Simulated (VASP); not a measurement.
Crystal: TiZn7F16.

```
Ti Zn F
1.0
     9.40760    0.00000    0.00000
     4.70380    4.70380    0.00000
     4.70380    0.00000    6.26720
Ti Zn F
1 7 16
Direct
  0.00000 0.00000 0.00000
  0.25355 0.00000 0.49290
  0.50000 0.00000 0.00000
  0.74645 0.00000 0.50710
  0.87326 0.50000 0.25348
  0.12674 0.50000 0.74652
  0.37413 0.50000 0.25175
  0.62587 0.50000 0.74825
  0.00000 0.30992 0.00000
  0.24958 0.30277 0.50084
  0.50000 0.30467 0.00000
  0.75042 0.30277 0.49916
  0.57378 0.80295 0.24654
  0.82032 0.80295 0.75346
  0.06836 0.79970 0.26388
  0.33223 0.79970 0.73612
  0.00000 0.69008 0.00000
  0.24958 0.69723 0.50084
  0.50000 0.69533 0.00000
  0.75042 0.69723 0.49916
  0.17968 0.19705 0.24654
  0.42622 0.19705 0.75346
  0.66777 0.20030 0.26388
  0.93164 0.20030 0.73612
```

Base run:

| Item | Value |
| --- | --- |
| Program | VASP 6.6.1 |
| Functional | PBEsol |
| Potentials or basis | VASP PAW PBE potentials, release 64 (Ti_sv, Zn, F) |
| Cutoff | 520 eV |
| k mesh | 4 × 4 × 4 |
| Occupations | gaussian, width 0.05 eV |
| Spin | collinear spin |
| Starting moments | [1.47, 0.0, 0.0, 0.0, 0.0, 0.0, 0.0, 0.0, 0.0, 0.0, 0.0, 0.0, 0.0, 0.0, 0.0, 0.0, 0.0, 0.0, 0.0, 0.0, 0.0, 0.0, 0.0, 0.0] μB |
| Fixed moment | 2 μB |
| Hubbard terms | Ti d U = 3.0 eV |

Its results: pressure 3.5 GPa; net moment 2.00 μB per cell; site moments Ti +1.59; Zn +0.01; F +0.00 μB; largest force 0.308 eV/Å.

Question: The run is repeated on the same cell with these changes: fixed moment from 2 μB to none; moments at the start from [1.47, 0.0, 0.0, 0.0, 0.0, 0.0, 0.0, 0.0 to [1.33, 0.0, 0.0, 0.0, 0.0, 0.0, 0.0, 0.0. What comes out?

Answer: Pressure 3.5 GPa; net moment -1.88 μB per cell; site moments Ti -1.59; Zn -0.01, -0.00 (each value once); F -0.00, +0.00 (each value once) μB; largest force 0.346 eV/Å.

Caveats: the cell stands under pressure; the PAW data sets were made with another functional, which shifts forces and pressure a little; the total moment is fixed, so each spin has its own Fermi level and the state may be an excited one (at least some runs).

Cost: of two timed runs behind this (PBEsol+U single point; inputs of 24 atoms), the shorter needed 7.7 min of wall time and the longer 21 min, on one NVIDIA H100 GPU, with one MPI rank of Intel Xeon Platinum 8481C (Sapphire Rapids). Launch command: `mpirun -np 1 vasp_std > vasp.out`. The hosts and some GPUs were shared with other jobs, which can slow a run.
